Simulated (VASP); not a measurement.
# ZnSe (R3m) in VASP: single point with r2SCAN

Aim: the single point of ZnSe with r2SCAN.

Everything below comes from runs of VASP 6.6.1. Logs are shortened: lines on timing, memory, paths and dates and some standing lists are left out, and cuts for length are marked.

**1. The cell of the first run**

Symmetry: R3m, No. 160, trigonal system. The conventional cell has a = 3.947 Å, b = 3.947 Å, c = 9.906 Å, α = 90.00°, β = 90.00°, γ = 120.00°. Within 3.2 Å of Zn (site symmetry 3m) lie 4 Se at 2.43 to 2.45 Å. Se (site symmetry 3m) has 4 Zn at 2.43 to 2.45 Å within 3.2 Å.

**2. Single point, r2SCAN, non-collinear spin, zero start, spin-orbit coupling**

The input, POSCAR:

```
ZnSe
1.0
    0.0459910724      2.8367203855      2.8367203855
    2.8367203855      0.0459910724      2.8367203855
    2.8367203855      2.8367203855      0.0459910724
Zn Se
1 1
Direct
    0.0014153790      0.0014153790      0.0014153790
    0.2485846210      0.2485846210      0.2485846210
```

The input, INCAR.step1:

```
PREC = Accurate
ENCUT = 550
ISMEAR = 0
SIGMA = 0.01
LREAL = False
LASPH = True
NELM = 200
MAGMOM = 0 0 0 0 0 0
LSORBIT = True
GGA_COMPAT = False
NBANDS = 30
GGA = PE
ALGO = Normal
EDIFF = 1E-5
LWAVE = True
LCHARG = False
```

The input, INCAR.step2:

```
PREC = Accurate
ENCUT = 550
EDIFF = 1E-6
ISMEAR = 0
SIGMA = 0.01
LREAL = False
LASPH = True
NELM = 200
ALGO = Normal
ISIF = 2
LWAVE = False
LCHARG = False
MAGMOM = 0 0 0 0 0 0
LORBIT = 11
LSORBIT = True
GGA_COMPAT = False
LORBMOM = True
METAGGA = R2SCAN
LMIXTAU = True
NBANDS = 30
ISTART = 1
```

The input, KPOINTS:

```
regular mesh
0
Gamma
  9 9 9
```

Potentials or basis: VASP PAW PBE potentials, release 64 (Zn, Se).

Run with:

```
$ cat potpaw_PBE.64/Zn/POTCAR potpaw_PBE.64/Se/POTCAR > POTCAR
$ cp INCAR.step1 INCAR
$ mpirun -np 1 vasp_ncl > vasp.out
$ cp INCAR.step2 INCAR
$ mpirun -np 1 vasp_ncl > vasp.out
```

OUTCAR:

```text
PREC = Accurate
   ENCUT = 550
   EDIFF = 1E-6
   ISMEAR = 0
   LREAL = False
   LASPH = True
   NELM = 200
   ISIF = 2
   LORBIT = 11
   LSORBIT = True
   METAGGA = R2SCAN
   ISTART = 1

 ion  position               nearest neighbor table
   1  0.001  0.001  0.001-   2 2.43   2 2.43   2 2.43   2 2.45
   2  0.249  0.249  0.249-   1 2.43   1 2.43   1 2.43   1 2.45

  LATTYP: Found a trigonal (rhomboedric) cell.
 ALAT       =     4.0119920575
 COS(alpha) =     0.5161449267

  Lattice vectors:

 A1 = (   0.0459910724,   2.8367203855,   2.8367203855)
 A2 = (   2.8367203855,   0.0459910724,   2.8367203855)
 A3 = (   2.8367203855,   2.8367203855,   0.0459910724)

Analysis of symmetry for initial positions (statically):
=====================================================================
 Subroutine PRICEL returns:
 Original cell was already a primitive cell.

 Routine SETGRP: Setting up the symmetry group for a
 trigonal (rhombohedral) supercell.

 Subroutine GETGRP returns: Found  6 space group operations
 (whereof  6 operations were pure point group operations)
 out of a pool of 12 trial point group operations.

The static configuration has the point symmetry C_3v.

Analysis of symmetry for dynamics (positions and initial velocities):
=====================================================================
 Subroutine PRICEL returns:
 Original cell was already a primitive cell.

 Routine SETGRP: Setting up the symmetry group for a
 trigonal (rhombohedral) supercell.

 Subroutine GETGRP returns: Found  6 space group operations
 (whereof  6 operations were pure point group operations)
 out of a pool of 12 trial point group operations.

The dynamic configuration has the point symmetry C_3v.

Analysis of structural, dynamic, and magnetic symmetry:
=====================================================================
 Subroutine PRICEL returns:
 Original cell was already a primitive cell.

 Routine SETGRP: Setting up the symmetry group for a
 trigonal (rhombohedral) supercell.

 Subroutine GETGRP returns: Found  6 space group operations
 (whereof  6 operations were pure point group operations)
 out of a pool of 12 trial point group operations.

The overall configuration has the point symmetry C_3v.

 Subroutine INISYM returns: Found  6 space group operations
 (whereof  6 operations are pure point group operations),
 and found     1 'primitive' translations

----------------------------------------------------------------------------------------

                                     Primitive cell

  volume of cell :      44.5439

  direct lattice vectors                    reciprocal lattice vectors
     0.045991072  2.836720386  2.836720386    -0.180605333  0.177723937  0.177723937
     2.836720386  0.045991072  2.836720386     0.177723937 -0.180605333  0.177723937
     2.836720386  2.836720386  0.045991072     0.177723937  0.177723937 -0.180605333

  length of vectors
     4.011992058  4.011992058  4.011992058     0.309499406  0.309499406  0.309499406

  position of ions in fractional coordinates (direct lattice)
     0.001415379  0.001415379  0.001415379
     0.248584621  0.248584621  0.248584621

  ion indices of the primitive-cell ions
   primitive index   ion index
                 1           1
                 2           2

----------------------------------------------------------------------------------------

 KPOINTS: regular mesh

Automatic generation of k-mesh.
 Grid dimensions read from file:
 generate k-points for:    9    9    9

 Generating k-lattice:

  Cartesian coordinates                     Fractional coordinates (reciprocal lattice)
[... 95 lines left out ...]
   NGX = 15   NGY = 15   NGZ = 15

 number of electron      17.9999992 magnetization      -0.0000000     -0.0000000     -0.0000000

 number of electron      17.9999992 magnetization       0.0000000     -0.0000000     -0.0000000

 number of electron      17.9999992 magnetization       0.0000000     -0.0000000      0.0000000

 Free energy of the ion-electron system (eV)
  ---------------------------------------------------
  ext. energy  EPLUGINS =         0.00000000
  ---------------------------------------------------
  free energy    TOTEN  =       -24.92195005 eV

  energy without entropy =      -24.92195005  energy(sigma->0) =      -24.92195005

 E-fermi :   1.7795     XC(G=0): -10.0259

 val. band max:        1.6641027721   @ k =   0.0000   0.0000   0.0000
 cond. band min:       3.4358880230   @ k =   0.0000   0.0000   0.0000
 fundamental gap:      1.7717852509
 Fermi energy:         1.7795175268

 k-point     1 :       0.0000    0.0000    0.0000
  band No.  band energies     occupation
      1     -12.3713      1.00000
      2     -12.3713      1.00000
      3      -5.3989      1.00000
      4      -5.3989      1.00000
      5      -5.3910      1.00000
      6      -5.3910      1.00000
[... 781 lines left out ...]
     29      12.7692      0.00000
     30      12.7780      0.00000

 [... further k-points ...]

------------------------ aborting loop because EDIFF is reached ----------------------------------------

  FORCE on cell =-STRESS in cart. coord.  units (eV):
  Direction    XX          YY          ZZ          XY          YZ          ZX
  --------------------------------------------------------------------------------------
  -------------------------------------------------------------------------------------
  Total        0.4317702      0.4317702      0.4317702     -0.1935405     -0.1935405     -0.1935405
  in kB       15.5301258     15.5301258     15.5301258     -6.9613591     -6.9613591     -6.9613591
  external PRESSURE =      15.5301258 kB  Pullay stress =       0.0000000 kB

 VOLUME and BASIS-vectors are now :
 -----------------------------------------------------------------------------
  energy-cutoff  :      550.00
  volume of cell :       44.54
      direct lattice vectors                 reciprocal lattice vectors
     0.045991072  2.836720386  2.836720386    -0.180605333  0.177723937  0.177723937
     2.836720386  0.045991072  2.836720386     0.177723937 -0.180605333  0.177723937
     2.836720386  2.836720386  0.045991072     0.177723937  0.177723937 -0.180605333

 POSITION                                       TOTAL-FORCE (eV/Angst)
 -----------------------------------------------------------------------------------
      0.00810      0.00810      0.00810         0.002660      0.002660      0.002660
      1.42176      1.42176      1.42176        -0.002660     -0.002660     -0.002660
 -----------------------------------------------------------------------------------
    total drift:                                0.002541      0.002541      0.002541

  FREE ENERGIE OF THE ION-ELECTRON SYSTEM (eV)
  ---------------------------------------------------
  free  energy   TOTEN  =       -24.9219500474 eV

  energy  without entropy=      -24.9219500474  energy(sigma->0) =      -24.92195005

 orbital moment (x)

 # of ion     p       d       tot
 ----------------------------------------
  1         0.000  -0.000  -0.000
  2        -0.000  -0.000  -0.000
 ----------------------------------------
           -0.000  -0.000  -0.000

 orbital moment (y)

 # of ion     p       d       tot
 ----------------------------------------
  1         0.000   0.000   0.000
  2        -0.000  -0.000  -0.000
 ----------------------------------------
            0.000   0.000   0.000

 orbital moment (z)

 # of ion     p       d       tot
 ----------------------------------------
  1         0.000   0.000   0.000
  2        -0.000  -0.000  -0.000
 ----------------------------------------
           -0.000   0.000  -0.000

 Spin-Orbit-Coupling matrix elements

 Ion:    1  E_soc:     -0.0083134
 l=   1
     0.0000000    -0.0004497    -0.0004497
    -0.0004497     0.0000000    -0.0004497
    -0.0004497    -0.0004497     0.0000000
 l=   2
     0.0000000    -0.0001909     0.0000000    -0.0001909    -0.0007450
    -0.0001909     0.0000000    -0.0005587    -0.0001909    -0.0001862
     0.0000000    -0.0005587     0.0000000    -0.0005587     0.0000000
    -0.0001909    -0.0001909    -0.0005587     0.0000000    -0.0001862
    -0.0007450    -0.0001862     0.0000000    -0.0001862     0.0000000
 l=   3
     0.0000000     0.0000000     0.0000000     0.0000000     0.0000000     0.0000000     0.0000000
     0.0000000     0.0000000     0.0000000     0.0000000     0.0000000     0.0000000     0.0000000
     0.0000000     0.0000000     0.0000000     0.0000000     0.0000000     0.0000000     0.0000000
     0.0000000     0.0000000     0.0000000     0.0000000     0.0000000     0.0000000     0.0000000
     0.0000000     0.0000000     0.0000000     0.0000000     0.0000000     0.0000000     0.0000000
     0.0000000     0.0000000     0.0000000     0.0000000     0.0000000     0.0000000     0.0000000
     0.0000000     0.0000000     0.0000000     0.0000000     0.0000000     0.0000000     0.0000000

 Ion:    2  E_soc:     -0.0344730
 l=   1
     0.0000000    -0.0057373    -0.0057373
    -0.0057373     0.0000000    -0.0057373
    -0.0057373    -0.0057373     0.0000000
 l=   2
     0.0000000    -0.0000039     0.0000000    -0.0000039    -0.0000042
    -0.0000039     0.0000000    -0.0000032    -0.0000039    -0.0000011
     0.0000000    -0.0000032     0.0000000    -0.0000032     0.0000000
    -0.0000039    -0.0000039    -0.0000032     0.0000000    -0.0000011
    -0.0000042    -0.0000011     0.0000000    -0.0000011     0.0000000
 l=   3
     0.0000000     0.0000000     0.0000000     0.0000000     0.0000000     0.0000000     0.0000000
     0.0000000     0.0000000     0.0000000     0.0000000     0.0000000     0.0000000     0.0000000
     0.0000000     0.0000000     0.0000000     0.0000000     0.0000000     0.0000000     0.0000000
     0.0000000     0.0000000     0.0000000     0.0000000     0.0000000     0.0000000     0.0000000
     0.0000000     0.0000000     0.0000000     0.0000000     0.0000000     0.0000000     0.0000000
     0.0000000     0.0000000     0.0000000     0.0000000     0.0000000     0.0000000     0.0000000
     0.0000000     0.0000000     0.0000000     0.0000000     0.0000000     0.0000000     0.0000000

 total charge

# of ion       s       p       d       tot
------------------------------------------
    1        0.517   0.460   9.805  10.782
    2        1.430   2.495   0.032   3.957
--------------------------------------------------
tot          1.947   2.955   9.837  14.739

 magnetization (x)

# of ion       s       p       d       tot
------------------------------------------
    1        0.000   0.000  -0.000   0.000
    2        0.000  -0.000  -0.000  -0.000
--------------------------------------------------
tot          0.000   0.000  -0.000   0.000

 magnetization (y)

# of ion       s       p       d       tot
------------------------------------------
    1       -0.000   0.000  -0.000  -0.000
    2       -0.000   0.000   0.000  -0.000
--------------------------------------------------
tot         -0.000   0.000  -0.000  -0.000

 magnetization (z)

# of ion       s       p       d       tot
------------------------------------------
    1        0.000   0.000   0.000   0.000
    2        0.000   0.000   0.000   0.000
--------------------------------------------------
tot          0.000   0.000   0.000   0.000
```

It took 45 min on 1 thread of Intel Xeon 8259CL, shared host; peak memory 0.61 GiB.

Results:

| Item | Value |
| --- | --- |
| Free energy | -24.9220 eV |
| Pressure | 1.6 GPa |
| Largest force | 0.005 eV/Å |
| Net moment | 0.00 μB per cell |
| Valence electrons inside the program's atomic spheres | Zn 10.78; Se 3.96 |

Forces in eV/Å, atoms in the order of the input:
```
Zn   0.003  0.003  0.003
Se  -0.003 -0.003 -0.003
```

Stress tensor (GPa, compression positive):
```
 1.55 -0.70 -0.70
-0.70  1.55 -0.70
-0.70 -0.70  1.55
```

Moments on the atoms (μB; x, y, z):
```
Zn  0.00 0.00 0.00
Se  0.00 0.00 0.00
```

Caveat: the PAW data sets were made with another functional, which shifts forces and pressure a little.
